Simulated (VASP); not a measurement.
A run of VASP 6.6.1 is set up as follows.

INCAR

```
PREC = Accurate ; ENCUT = 520
EDIFF = 1E-7 ; ISMEAR = 0
SIGMA = 0.15 ; LREAL = False
LASPH = True ; NELM = 80
ALGO = Fast ; ISIF = 2
LWAVE = False ; LCHARG = False
GGA = PS ; NBANDS = 13
```

Contents of KPOINTS:

```
regular mesh
0
Gamma
  20 20 20
```

Contents of POSCAR:

```
W
1.0
    0.0000000000      2.0300000000      1.9995500000
    2.0300000000      0.0000000000      1.9995500000
    2.0300000000      2.0300000000      0.0000000000
W
1
Direct
    0.0000000000      0.0000000000      0.0000000000
```

Potentials or basis: VASP PAW PBE potentials, release 64 (W_sv).

Launch:

```sh
$ cat potpaw_PBE.64/W_sv/POTCAR > POTCAR
$ mpirun -np 1 vasp_std > vasp.out
```

Question: What does it give for the band gap on the k mesh?

Answer: Zero (bands 7 and 8 overlap by 3.78 eV).

Question: Estimate the pressure.

Answer: -8.2 GPa.

Stress tensor (GPa, compression positive):
```
 -6.42   0.00   0.00
  0.00  -6.42   0.00
  0.00   0.00 -11.76
```

Caveat: the cell differs from its parent crystal (strain +0.000 along x and y, -0.015 along z); the stress differs along the axes, from -12 to -6 GPa; the PAW data sets were made with another functional, which shifts forces and pressure a little; spin-orbit coupling is left out, which moves the levels of the heavy elements.

Run time: the PBEsol single point behind this took 2 min on one MPI rank of Intel Xeon Platinum 8259CL (Skylake/Cascade Lake). The host was shared with other jobs, which can slow a run.
